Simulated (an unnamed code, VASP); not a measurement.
## TaN: VASP beside the unnamed code

INCAR

```
  PREC = Accurate
  ENCUT = 520
  EDIFF = 1E-7
  ISMEAR = 0
  SIGMA = 0.15
  LREAL = F
  LASPH = T
  NELM = 60
  ALGO = Fast
  ISIF = 2
  LWAVE = F
  LCHARG = F
  GGA = PE
  NBANDS = 24
```

Contents of KPOINTS:

```
Automatic mesh
0
Gamma
  15 15 8
```

Contents of POSCAR:

```
TaN
1.0
    3.3883429797      0.0000000000      0.0000000000
   -1.6941714899      2.5249411766      0.0000000000
    0.0000000000      0.0000000000      6.1026334485
Ta N
2 2
Direct
    0.3333333333      0.6666666667      0.0304880884
    0.6666666667      0.3333333333      0.5304880884
    0.3333333333      0.6666666667      0.3545119116
    0.6666666667      0.3333333333      0.8545119116
```

Input for the unnamed code:

```yaml
crystal:
  lattice:
    - [3.3883429797, 0.0, 0.0]
    - [-1.6941714899, 2.5249411766, 0.0]
    - [0.0, 0.0, 6.1026334485]
  atoms:
    - { symbol: Ta, position: [0.3333333333, 0.6666666667, 0.0304880884] }
    - { symbol: Ta, position: [0.6666666667, 0.3333333333, 0.5304880884] }
    - { symbol: "N", position: [0.3333333333, 0.6666666667, 0.3545119116] }
    - { symbol: "N", position: [0.6666666667, 0.3333333333, 0.8545119116] }
basis:
  ecutwfc: 520.0
kpoints:
  mp_grid: { grid: [15, 15, 8] }
hamiltonian:
  xc: pbe
  pseudopotentials: { kind: paw, paw: { folder: soft_1 } }
scf:
  occupations: { method: gaussian, width: 0.15 }
output:
  forces: true
  stress: true
  eigenvalues: true
```

Change from the starting cell: strain +e along x and -e along y +0.0750, strain +e along z and -e/2 along x and y +0.0000.

Alike in both runs: task single point; functional PBE; k mesh 15 × 15 × 8; occupations gaussian, width 0.15 eV; no spin polarisation.

```csv
,VASP,unnamed code
version,VASP 6.6.1,unnamed code
potentials or method,"VASP PAW PBE potentials, release 64 (Ta_pv, N)","scalar-relativistic, plane waves, PAW"
plane-wave cutoff (eV),520,520
valence electrons in the cell,32,36
```

|  | VASP | unnamed code | unnamed code less VASP |
| --- | --- | --- | --- |
| gap on the k mesh at the Fermi level (eV) | none | none | - |
| pressure (GPa) | 4.6 | 3.9 | -0.70 |
| traceless stress, the component that is largest in VASP (GPa) | 19.57 | 19.62 | +0.049 |
| rms of the force components (eV/Å) | 0.777 | 0.757 | -0.0201 |

Atom by atom the forces differ by 0.023 eV/Å (rms over components). A gap of «none» marks a metal or a gap that the smearing closes. With one functional, cell and mesh, what is left measures potentials, basis and numerics. VASP's potentials hold 32 valence electrons a cell and the unnamed code's 36, so a difference there can come from the potentials and not from the codes.

Spin-orbit coupling is off throughout.

Cost of the runs:

- unnamed code: 45 s of wall time on 2 threads of an Arm Neoverse N1, started by `dft run input.yaml --threads 2 --pin off --max-ram 4096MiB --backend cpu --events-out ev --progress --plain --runs-dir out`.

Each time is that of a single run on a shared host, so it is rough. A time includes anything else that the run computed. The unnamed code was a development build.
